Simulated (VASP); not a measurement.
# Rb2MgAgC6N6 (Fm-3m) in VASP: notebook

Rb2MgAgC6N6 is run at these levels: PBE; tasks: single point.

Program: VASP 6.6.1. These are calculated values, not measurements. Logs are shortened: lines on timing, memory, paths and dates and some standing lists are left out, and cuts for length are marked.

## 1. The cell of the first run

The structure is cubic, space group Fm-3m (No. 225). The conventional cell has a = 10.534 Å, b = 10.534 Å, c = 10.534 Å, α = 90.00°, β = 90.00°, γ = 90.00°. Within 4.9 Å of Rb (site symmetry -43m) lie 12 N at 3.77 Å and 12 C at 3.77 Å and 4 Mg at 4.56 Å and 4 Ag at 4.56 Å. Within 2.7 Å of Mg (site symmetry m-3m) lie 6 N at 2.07 Å. Within 2.7 Å of Ag (site symmetry m-3m) lie 6 C at 2.02 Å. Within 1.6 Å of C (site symmetry 4mm) lie 1 N at 1.17 Å. N (site symmetry 4mm) has 1 C at 1.17 Å within 1.6 Å.

## 2. Single point, PBE

Input file INCAR:

```
ALGO     = Normal         # electronic algorithm
EDIFF    = 1E-6           # SCF threshold, eV
ENCUT    = 840            # plane-wave cutoff, eV
GGA      = PE             # functional
GGA_COMPAT= F            
ISIF     = 2              # what is computed and relaxed
ISMEAR   = 0              # smearing method
LASPH    = T              # aspherical terms in the spheres
LCHARG   = F              # write CHGCAR
LREAL    = Auto         
LWAVE    = F              # write WAVECAR
NBANDS   = 64             # bands
NELM     = 120            # most SCF steps
PREC     = Accurate       # precision mode
SIGMA    = 0.1            # smearing width, eV
```

Input file KPOINTS:

```
k-points
0
Gamma
  4 4 4
```

Input file POSCAR:

```
Rb2MgAgC6N6
1.0
    0.0000000000      5.2670000000      5.2670000000
    5.2670000000      0.0000000000      5.2670000000
    5.2670000000      5.2670000000      0.0000000000
Rb Mg Ag C N
2 1 1 6 6
Direct
    0.2500000000      0.2500000000      0.2500000000
    0.7500000000      0.7500000000      0.7500000000
    0.5000000000      0.5000000000      0.5000000000
    0.0000000000      0.0000000000      0.0000000000
    0.8080501200      0.1919498800      0.1919498800
    0.1919498800      0.8080501200      0.1919498800
    0.1919498800      0.1919498800      0.8080501200
    0.1919498800      0.8080501200      0.8080501200
    0.8080501200      0.1919498800      0.8080501200
    0.8080501200      0.8080501200      0.1919498800
    0.6969812000      0.3030188000      0.3030188000
    0.3030188000      0.6969812000      0.3030188000
    0.3030188000      0.3030188000      0.6969812000
    0.3030188000      0.6969812000      0.6969812000
    0.6969812000      0.3030188000      0.6969812000
    0.6969812000      0.6969812000      0.3030188000
```

Potentials or basis: VASP PAW PBE potentials, release 64 (Rb_sv, Mg_sv, Ag_sv_GW, C, N).

The run is started by

```bash
$ cat potpaw_PBE.64/Rb_sv/POTCAR potpaw_PBE.64/Mg_sv/POTCAR potpaw_PBE.64/Ag_sv_GW/POTCAR potpaw_PBE.64/C/POTCAR potpaw_PBE.64/N/POTCAR > POTCAR
$ mpirun -np 1 vasp_std > vasp.out
```

OUTCAR:

```text
EDIFF = 1E-6
   ENCUT = 840
   GGA = PE
   ISIF = 2
   ISMEAR = 0
   LASPH = T
   LREAL = Auto
   NELM = 120
   PREC = Accurate

 ion  position               nearest neighbor table
   1  0.250  0.250  0.250-  11 3.77  12 3.77  13 3.77  13 3.77  14 3.77  15 3.77  12 3.77  14 3.77
                            16 3.77  11 3.77  15 3.77  16 3.77   5 3.77   9 3.77  10 3.77   6 3.77
   2  0.750  0.750  0.750-  12 3.77  13 3.77  14 3.77  11 3.77  13 3.77  15 3.77  11 3.77  12 3.77
                            16 3.77  14 3.77  15 3.77  16 3.77   8 3.77   9 3.77  10 3.77   5 3.77
   3  0.500  0.500  0.500-
   4  0.000  0.000  0.000-   5 2.02   6 2.02   7 2.02   8 2.02   9 2.02  10 2.02
   5  0.808  0.192  0.192-  11 1.17   4 2.02   1 3.77   2 3.77   2 3.77   1 3.77
   6  0.192  0.808  0.192-  12 1.17   4 2.02   1 3.77   2 3.77   2 3.77   1 3.77
   7  0.192  0.192  0.808-  13 1.17   4 2.02   1 3.77   2 3.77   2 3.77   1 3.77
   8  0.192  0.808  0.808-  14 1.17   4 2.02   2 3.77   2 3.77   1 3.77   1 3.77
   9  0.808  0.192  0.808-  15 1.17   4 2.02   2 3.77   2 3.77   1 3.77   1 3.77
  10  0.808  0.808  0.192-  16 1.17   4 2.02   2 3.77   2 3.77   1 3.77   1 3.77
  11  0.697  0.303  0.303-   5 1.17   1 3.77   1 3.77   2 3.77   2 3.77
  12  0.303  0.697  0.303-   6 1.17   1 3.77   1 3.77   2 3.77   2 3.77
  13  0.303  0.303  0.697-   7 1.17   1 3.77   1 3.77   2 3.77   2 3.77
  14  0.303  0.697  0.697-   8 1.17   1 3.77   2 3.77   1 3.77   2 3.77
  15  0.697  0.303  0.697-   9 1.17   1 3.77   2 3.77   1 3.77   2 3.77
  16  0.697  0.697  0.303-  10 1.17   1 3.77   2 3.77   1 3.77   2 3.77

  LATTYP: Found a face centered cubic cell.
 ALAT       =    10.5340000000

  Lattice vectors:

 A1 = (   0.0000000000,   5.2670000000,   5.2670000000)
 A2 = (   5.2670000000,   0.0000000000,   5.2670000000)
 A3 = (   5.2670000000,   5.2670000000,   0.0000000000)

Analysis of symmetry for initial positions (statically):
=====================================================================
 Subroutine PRICEL returns:
 Original cell was already a primitive cell.

 Routine SETGRP: Setting up the symmetry group for a
 face centered cubic supercell.

 Subroutine GETGRP returns: Found 48 space group operations
 (whereof 48 operations were pure point group operations)
 out of a pool of 48 trial point group operations.

The static configuration has the point symmetry O_h .

Analysis of symmetry for dynamics (positions and initial velocities):
=====================================================================
 Subroutine PRICEL returns:
 Original cell was already a primitive cell.

 Routine SETGRP: Setting up the symmetry group for a
 face centered cubic supercell.

 Subroutine GETGRP returns: Found 48 space group operations
 (whereof 48 operations were pure point group operations)
 out of a pool of 48 trial point group operations.

The dynamic configuration has the point symmetry O_h .

 Subroutine INISYM returns: Found 48 space group operations
 (whereof 48 operations are pure point group operations),
 and found     1 'primitive' translations

----------------------------------------------------------------------------------------

                                     Primitive cell

  volume of cell :     292.2267

  direct lattice vectors                    reciprocal lattice vectors
     0.000000000  5.267000000  5.267000000    -0.094930701  0.094930701  0.094930701
     5.267000000  0.000000000  5.267000000     0.094930701 -0.094930701  0.094930701
     5.267000000  5.267000000  0.000000000     0.094930701  0.094930701 -0.094930701

  length of vectors
     7.448662833  7.448662833  7.448662833     0.164424797  0.164424797  0.164424797

  position of ions in fractional coordinates (direct lattice)
     0.250000000  0.250000000  0.250000000
     0.750000000  0.750000000  0.750000000
     0.500000000  0.500000000  0.500000000
     0.000000000  0.000000000  0.000000000
     0.808050120  0.191949880  0.191949880
     0.191949880  0.808050120  0.191949880
[... 8 lines left out ...]
     0.696981200  0.303018800  0.696981200
     0.696981200  0.696981200  0.303018800

  ion indices of the primitive-cell ions
   primitive index   ion index
                 1           1
                 2           2
                 3           3
                 4           4
                 5           5
                 6           6
[... 8 lines left out ...]
                15          15
                16          16

----------------------------------------------------------------------------------------

 KPOINTS: k-points

Automatic generation of k-mesh.
 Grid dimensions read from file:
 generate k-points for:    4    4    4

 Generating k-lattice:

  Cartesian coordinates                     Fractional coordinates (reciprocal lattice)
    -0.023732675  0.023732675  0.023732675     0.250000000  0.000000000  0.000000000
     0.023732675 -0.023732675  0.023732675     0.000000000  0.250000000  0.000000000
     0.023732675  0.023732675 -0.023732675     0.000000000  0.000000000  0.250000000

  Length of vectors
     0.041106199  0.041106199  0.041106199

  Shift w.r.t. Gamma in fractional coordinates (k-lattice)
     0.000000000  0.000000000  0.000000000

 Subroutine IBZKPT returns following result:
 ===========================================

 Found      8 irreducible k-points:

 Following reciprocal coordinates:
            Coordinates               Weight
  0.000000  0.000000  0.000000      1.000000
  0.250000  0.000000  0.000000      8.000000
  0.500000  0.000000  0.000000      4.000000
  0.250000  0.250000  0.000000      6.000000
  0.500000  0.250000  0.000000     24.000000
 -0.250000  0.250000  0.000000     12.000000
  0.500000  0.500000  0.000000      3.000000
 -0.250000  0.500000  0.250000      6.000000
   k-points           NKPTS =      8   k-points in BZ     NKDIM =      8   number of bands    NBANDS=     64
   number of dos      NEDOS =    301   number of ions     NIONS =     16
   total plane-waves  NPLWV = 343000
   dimension x,y,z NGX =    70 NGY =   70 NGZ =   70
   dimension x,y,z NGXF=   140 NGYF=  140 NGZF=  140
   ions per type =               2   1   1   6   6
   NGX,Y,Z   is equivalent  to a cutoff of  15.62, 15.62, 15.62 a.u.
   NGXF,Y,Z  is equivalent  to a cutoff of  31.25, 31.25, 31.25 a.u.
 SYSTEM =  unknown system
   PREC   = accura    normal or accurate (medium, high low for compatibility)
   ISTART =      0    job   : 0-new  1-cont  2-samecut
   ICHARG =      2    charge: 1-file 2-atom 10-const
   ISPIN  =      1    spin polarized calculation?
   LNONCOLLINEAR =      F non collinear calculations
   LSORBIT =      F    spin-orbit coupling
   LASPH  =      T    aspherical Exc in radial PAW
   ENCUT  =  840.0 eV  61.74 Ry    7.86 a.u.  17.60 17.60 17.60*2*pi/ulx,y,z
   NELM   =    120;   NELMIN=  2; NELMDL= -5     # of ELM steps
   EDIFF  = 0.1E-05   stopping-criterion for ELM
   LREAL  =      T    real-space projection
   EDIFFG = 0.1E-04   stopping-criterion for IOM
   NSW    =      0    number of steps for IOM
   IBRION =     -1    ionic relax: 0-MD 1-quasi-New 2-CG
   NFREE  =      0    steps in history (QN), initial steepest desc. (CG)
   ISIF   =      2    stress and relaxation
   ISYM   =      2    0-nonsym 1-usesym 2-fastsym
   POTIM  = 0.5000    time-step for ionic-motion
   TEBEG  =    0.0;   TEEND  =   0.0 temperature during run
   PSTRESS=    0.0 pullay stress
   NELECT =     101.0000    total number of electrons
   NUPDOWN=      -1.0000    fix difference up-down
   EMIN   =  10.00;   EMAX   =-10.00  energy-range for DOS
   EFERMI =   0.00;   METHOD = LEGACY
   ISMEAR =     0;   SIGMA  =   0.10  broadening in eV -4-tet -1-fermi 0-gaus
   EFERMI_NEDOS =   21; number of points for ismear=-14 and -15
   IALGO  =     38    algorithm
   IMIX   =      4    mixing-type and parameters
     AMIX     =   0.40;   BMIX     =  1.00
     AMIX_MAG =   1.60;   BMIX_MAG =  1.00
  volume/ion in A,a.u.               =      18.26       123.25
  Fermi-wavevector in a.u.,A,eV,Ry     =   1.148882  2.171072 17.958726  1.319929
  Thomas-Fermi vector in A             =   2.285554
   LORBIT       =      0    0 simple, 1 ext, 2 COOP (PROOUT), +10 PAW based schemes
   GGA     = PE    functional components
   LHFCALC =     F    Hartree Fock is set to
   AEXX    =    0.0000 exact exchange contribution
   IVDW    =     0    specifies the selected vdW correction
   LEPSILON=     F    determine dielectric tensor
   LRPA    =     F    only Hartree local field effects (RPA)
 non-spin polarized calculation
 Gauss-broadening in eV      SIGMA  =   0.10
  energy-cutoff  :      840.00
  volume of cell :      292.23
 maximum number of plane-waves:     16265
   NGX = 35   NGY = 35   NGZ = 35

 number of electron     100.9999993 magnetization

 Free energy of the ion-electron system (eV)
  ---------------------------------------------------
  ext. energy  EPLUGINS =         0.00000000
  ---------------------------------------------------
  free energy    TOTEN  =      -104.66893728 eV

  energy without entropy =     -104.59563499  energy(sigma->0) =     -104.63228614

 E-fermi :   2.7108     XC(G=0):  -8.0703

 val. band max:        2.7067281595   @ k =   0.5000   0.2500   0.0000
 cond. band min:       2.7205507706   @ k =   0.2500   0.2500   0.0000
 fundamental gap:      0.0138226111
 Fermi energy:         2.7107630397

 k-point     1 :       0.0000    0.0000    0.0000
  band No.  band energies     occupation
      1     -91.4413      2.00000
      2     -72.5145      2.00000
      3     -54.9321      2.00000
      4     -54.9321      2.00000
      5     -54.9321      2.00000
      6     -39.2792      2.00000
[... 54 lines left out ...]
     61       5.7020      0.00000
     62       6.0670      0.00000

 k-point     2 :       0.2500    0.0000    0.0000
  band No.  band energies     occupation
      1     -91.4413      2.00000
      2     -72.5145      2.00000
      3     -54.9321      2.00000
      4     -54.9321      2.00000
      5     -54.9321      2.00000
      6     -39.2792      2.00000
[... 379 lines left out ...]
     61       5.6603      0.00000
     62       5.8148      0.00000

 k-point     8 :      -0.2500    0.5000    0.2500
  band No.  band energies     occupation
      1     -91.4413      2.00000
      2     -72.5145      2.00000
      3     -54.9321      2.00000
      4     -54.9321      2.00000
      5     -54.9321      2.00000
      6     -39.2792      2.00000
[... 54 lines left out ...]
     61       5.7364      0.00000
     62       5.7365      0.00000
 [bands above 62 left out]

------------------------ aborting loop because EDIFF is reached ----------------------------------------

  FORCE on cell =-STRESS in cart. coord.  units (eV):
  Direction    XX          YY          ZZ          XY          YZ          ZX
  --------------------------------------------------------------------------------------
  -------------------------------------------------------------------------------------
  Total       21.3285079     21.3285079     21.3285079     -0.0000000      0.0000000      0.0000000
  in kB      116.9367732    116.9367732    116.9367732     -0.0000000      0.0000000      0.0000000
  external PRESSURE =     116.9367732 kB  Pullay stress =       0.0000000 kB

 VOLUME and BASIS-vectors are now :
 -----------------------------------------------------------------------------
  energy-cutoff  :      840.00
  volume of cell :      292.23
      direct lattice vectors                 reciprocal lattice vectors
     0.000000000  5.267000000  5.267000000    -0.094930701  0.094930701  0.094930701
     5.267000000  0.000000000  5.267000000     0.094930701 -0.094930701  0.094930701
     5.267000000  5.267000000  0.000000000     0.094930701  0.094930701 -0.094930701

 POSITION                                       TOTAL-FORCE (eV/Angst)
 -----------------------------------------------------------------------------------
      2.63350      2.63350      2.63350        -0.000000      0.000000     -0.000000
      7.90050      7.90050      7.90050        -0.000000      0.000000     -0.000000
      5.26700      5.26700      5.26700        -0.000000      0.000000     -0.000000
      0.00000      0.00000      0.00000        -0.000000      0.000000     -0.000000
      2.02200      5.26700      5.26700         3.190350      0.000000     -0.000000
      5.26700      2.02200      5.26700        -0.000000      3.190350     -0.000000
[... 8 lines left out ...]
      5.26700      7.34200      5.26700        -0.000000     -0.122524     -0.000000
      5.26700      5.26700      7.34200        -0.000000      0.000000     -0.122524
 -----------------------------------------------------------------------------------
    total drift:                                0.000000      0.000000      0.000000

  FREE ENERGIE OF THE ION-ELECTRON SYSTEM (eV)
  ---------------------------------------------------
  free  energy   TOTEN  =      -104.6689372809 eV

  energy  without entropy=     -104.5956349926  energy(sigma->0) =     -104.63228614
```

Run time: 7.8 min. Hardware: 1 thread of Intel Xeon 6975P-C (Granite Rapids), shared host; peak memory 0.84 GiB.

Results:

```
Free energy            : -104.6689 eV
Pressure               : 11.7 GPa
Largest force          : 3.190 eV/Å
Band gap on the k mesh : zero (an odd number of electrons rules out a gap without spin polarisation)
```

Forces on the atoms (eV/Å):
```
Rb   0.000  0.000  0.000
Rb   0.000  0.000  0.000
Mg   0.000  0.000  0.000
Ag   0.000  0.000  0.000
C    3.190  0.000  0.000
C    0.000  3.190  0.000
C    0.000  0.000  3.190
C   -3.190  0.000  0.000
C    0.000 -3.190  0.000
C    0.000  0.000 -3.190
N    0.123  0.000  0.000
N    0.000  0.123  0.000
N    0.000  0.000  0.123
N   -0.123  0.000  0.000
N    0.000 -0.123  0.000
N    0.000  0.000 -0.123
```

Levels at points of the mesh, in eV from the Fermi level:
| k point | band 48 | band 49 | band 50 | band 51 | band 52 | band 53 | band 54 | band 55 |
| --- | --- | --- | --- | --- | --- | --- | --- | --- |
| (0.00, 0.00, 0.00) | -5.06 | -5.06 | -0.04 | -0.04 | 1.23 | 1.36 | 1.36 | 1.36 |
| (0.50, 0.00, 0.00) | -4.79 | -4.79 | -0.06 | -0.06 | 1.64 | 1.85 | 1.89 | 1.89 |
| (0.50, 0.50, 0.00) | -4.89 | -4.71 | -0.17 | 0.06 | 1.42 | 2.01 | 2.41 | 2.41 |

Caveat: the cell stands under pressure; an odd number of electrons without spin polarisation forces a metal; a magnetic or distorted state may lie lower.

## 3. Single point, PBE, collinear spin

This run uses another cell than the first one, of 22.45 Å³/atom.

Input file INCAR:

```
PREC = Accurate
ENCUT = 520
EDIFF = 1E-6
ISMEAR = 0
SIGMA = 0.1
LREAL = Auto
LASPH = T
NELM = 150
ALGO = Normal
ISIF = 2
LWAVE = F
LCHARG = T
ISPIN = 2
MAGMOM = 0 0 0 1 0 0 0 0 0 0 0 0 0 0 0 0
LORBIT = 11
LMAXMIX = 4
GGA = PE
LELF = T
LVHAR = T
NBANDS = 60
```

Input file KPOINTS:

```
Automatic mesh
0
Gamma
  4 4 4
```

Input file POSCAR:

```
Rb2MgAgC6N6
1.0
    0.0000000000      5.6420336354      5.6420336354
    5.6420336354      0.0000000000      5.6420336354
    5.6420336354      5.6420336354      0.0000000000
Rb Mg Ag C N
2 1 1 6 6
Direct
    0.2500000000      0.2500000000      0.2500000000
    0.7500000000      0.7500000000      0.7500000000
    0.5000000000      0.5000000000      0.5000000000
    0.0000000000      0.0000000000      0.0000000000
    0.7942522722      0.2057477278      0.2057477278
    0.2057477278      0.7942522722      0.2057477278
    0.2057477278      0.2057477278      0.7942522722
    0.2057477278      0.7942522722      0.7942522722
    0.7942522722      0.2057477278      0.7942522722
    0.7942522722      0.7942522722      0.2057477278
    0.6905294914      0.3094705086      0.3094705086
    0.3094705086      0.6905294914      0.3094705086
    0.3094705086      0.3094705086      0.6905294914
    0.3094705086      0.6905294914      0.6905294914
    0.6905294914      0.3094705086      0.6905294914
    0.6905294914      0.6905294914      0.3094705086
```

Potentials or basis: VASP PAW PBE potentials, release 64 (Rb_sv, Mg, Ag, C, N).

The run is started by

```bash
$ cat potpaw_PBE.64/Rb_sv/POTCAR potpaw_PBE.64/Mg/POTCAR potpaw_PBE.64/Ag/POTCAR potpaw_PBE.64/C/POTCAR potpaw_PBE.64/N/POTCAR > POTCAR
$ mpirun -np 1 vasp_std > vasp.out
```

Wall time 13 min (1 thread of Intel Xeon (Emerald Rapids), shared host); peak memory 0.79 GiB.

It converged, with:

| Property | Result |
| --- | --- |
| Free energy | -109.8551 eV |
| Pressure | 0.5 GPa |
| Largest force | 0.418 eV/Å |
| Band gap on the k mesh | zero (filled and empty bands overlap) |
| Net moment | 1.00 μB per cell |
| Site moments | Rb +0.00; Mg +0.00; Ag +0.41; C +0.07; N +0.00 μB |
| Valence electrons inside the program's atomic spheres | Rb 7.29; Mg 0.34; Ag 9.76; C 2.56; N 3.90 |

Forces in eV/Å, atoms in the order of the input:
```
Rb   0.000  0.000  0.000
Rb   0.000  0.000  0.000
Mg   0.000  0.000  0.000
Ag   0.000  0.000  0.000
C   -0.407  0.000  0.000
C    0.000 -0.407  0.000
C    0.000  0.000 -0.407
C    0.407  0.000  0.000
C    0.000  0.407  0.000
C    0.000  0.000  0.407
N    0.418  0.000  0.000
N    0.000  0.418  0.000
N    0.000  0.000  0.418
N   -0.418  0.000  0.000
N    0.000 -0.418  0.000
N    0.000  0.000 -0.418
```

Levels at points of the mesh, in eV from the Fermi level:
Spin up:
```csv
k point,band 41,band 42,band 43,band 44,band 45,band 46
"(0.00, 0.00, 0.00)",-3.44,-0.33,-0.33,2.68,3.13,3.13
"(0.50, 0.00, 0.00)",-3.09,-0.39,-0.39,3.25,3.39,3.66
"(0.50, 0.50, 0.00)",-3.03,-0.51,-0.31,3.08,3.43,4.02
```
Spin down:
| k point | band 38 | band 39 | band 40 | band 41 | band 42 | band 43 | band 44 | band 45 | band 46 | band 47 |
| --- | --- | --- | --- | --- | --- | --- | --- | --- | --- | --- |
| (0.00, 0.00, 0.00) | -3.48 | -3.41 | -3.41 | -3.41 | 0.05 | 0.05 | 2.69 | 3.21 | 3.21 | 3.21 |
| (0.50, 0.00, 0.00) | -3.28 | -3.28 | -2.96 | -2.96 | 0.00 | 0.00 | 3.31 | 3.43 | 3.74 | 3.74 |
| (0.50, 0.50, 0.00) | -3.12 | -3.10 | -3.10 | -2.91 | -0.11 | 0.08 | 3.15 | 3.47 | 4.10 | 4.10 |
